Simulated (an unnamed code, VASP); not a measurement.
# Ru: VASP beside the unnamed code

```
Ru
1.0
    -1.50036    1.50036    1.50036
     1.50036   -1.50036    1.50036
     1.50036    1.50036   -1.50036
Ru
1
Direct
  0.00000 0.00000 0.00000
```

Alike in both runs: task single point; functional LDA; k mesh 15 × 15 × 15; occupations fermi-dirac, width 0.1 eV; non-collinear spin, spin-orbit coupling.

|  | VASP | unnamed code |
| --- | --- | --- |
| version | VASP 6.6.1 | unnamed code |
| potentials or method | VASP PAW LDA potentials, release 64 (Ru_pv), cutoff 520 eV | plane waves (420 eV) with PAW, fully relativistic with spin-orbit coupling |
| valence electrons in the cell | 14 | 16 |

```csv
,VASP,unnamed code,unnamed code less VASP
net moment per atom (μB),0.00,0.00,0.000
```

LDA's correlation is that of Perdew and Zunger in VASP and of Perdew and Wang (1992) in the unnamed code. VASP's potentials hold 14 valence electrons a cell and the unnamed code's 16, so a difference there can come from the potentials and not from the codes.

Time and hardware:

|  | VASP | unnamed code |
| --- | --- | --- |
| wall time | not given | 2.7 s |
| run on | 1 core | 2 threads |
| processor | Intel Xeon 8259CL | Arm Neoverse V1 |
| launch command | `mpirun -np 1 vasp_ncl > vasp.out` | not recorded |

Each run was timed once on a shared host, so it is rough. A run may also have computed things that aren't shown. The unnamed code was a development build. These times show the scale of the cost.
